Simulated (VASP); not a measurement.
LuP, 2 atoms in the cell. The structure is orthorhombic, space group Imm2 (No. 44). The conventional cell has a = 3.906 Å, b = 5.524 Å, c = 3.906 Å, α = 90.00°, β = 90.00°, γ = 90.00°. Lu (site symmetry mm2) has 6 P at 2.72 to 2.80 Å within 3.6 Å. P (site symmetry mm2) has 6 Lu at 2.72 to 2.80 Å within 3.6 Å. 

| Property | Result |
| --- | --- |
| Program | VASP 6.6.1 |
| Task | single point |
| Functional | PBEsol |
| Potentials or basis | VASP PAW PBE potentials, release 64 (Lu, P) |
| Cutoff | 520 eV |
| k mesh | 5 × 5 × 5 |
| Occupations | methfessel-paxton, width 0.1 eV |
| Spin | no spin polarisation |
| Dipole correction | no |
| Further INCAR settings | ALGO = Normal; EDIFF = 1e-06; NBANDS = 22 |

Potentials or basis: VASP PAW PBE potentials, release 64 (Lu, P).

The run is started by

```console
$ cat potpaw_PBE.64/Lu/POTCAR potpaw_PBE.64/P/POTCAR > POTCAR
$ mpirun -np 1 vasp_std > vasp.out
```

Hardware: 1 thread of Intel Xeon 8259CL (shared host).

Problem. How long does it take, and how much memory?

Solution. Wall time 43 s on 1 thread of Intel Xeon 8259CL (shared host), peak memory 0.19 GiB. Counts: scf iterations 12, k points 27.
